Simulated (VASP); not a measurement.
## Ga3Se: single point with PBE

Crystal: Ga3Se.

```xyz
4
Lattice="4.4325 0.0000 0.0000 0.0000 4.4325 0.0000 0.0000 0.0000 4.4325" Properties=species:S:1:pos:R:3 pbc="T T T"
Ga    0.0000    2.2162    2.2162
Ga    2.2262    0.0000    2.2162
Ga    2.2162    2.2162    0.0000
Se    0.0000    0.0000    0.0000
```

* Program: VASP 6.6.1
* Task: single point
* Functional: PBE
* Potentials or basis: VASP PAW PBE potentials, release 64 (Ga_d, Se)
* Cutoff: 500 eV
* k mesh: 5 × 5 × 5
* Occupations: gaussian, width 0.05 eV
* Spin: no spin polarisation

| Quantity | Value |
| --- | --- |
| Pressure | -0.4 GPa |
| Largest force | 0.011 eV/Å |
| Band gap on the k mesh | zero (an odd number of electrons rules out a gap without spin polarisation) |

Forces in eV/Å, atoms in the order of the input:
```
Ga   0.011  0.000  0.000
Ga  -0.009  0.000  0.000
Ga  -0.005  0.000  0.000
Se   0.004  0.000  0.000
```

Levels at points of the mesh, in eV from the Fermi level:
```
           k point  band 20  band 21  band 22  band 23  band 24  band 25
(0.00, 0.00, 0.00)    -3.75    -2.86    -2.86     1.59     1.59     1.59
```

Wall time 30 s on 1 thread of Intel Xeon 8481C, with other jobs on the host, peak memory 0.21 GiB.
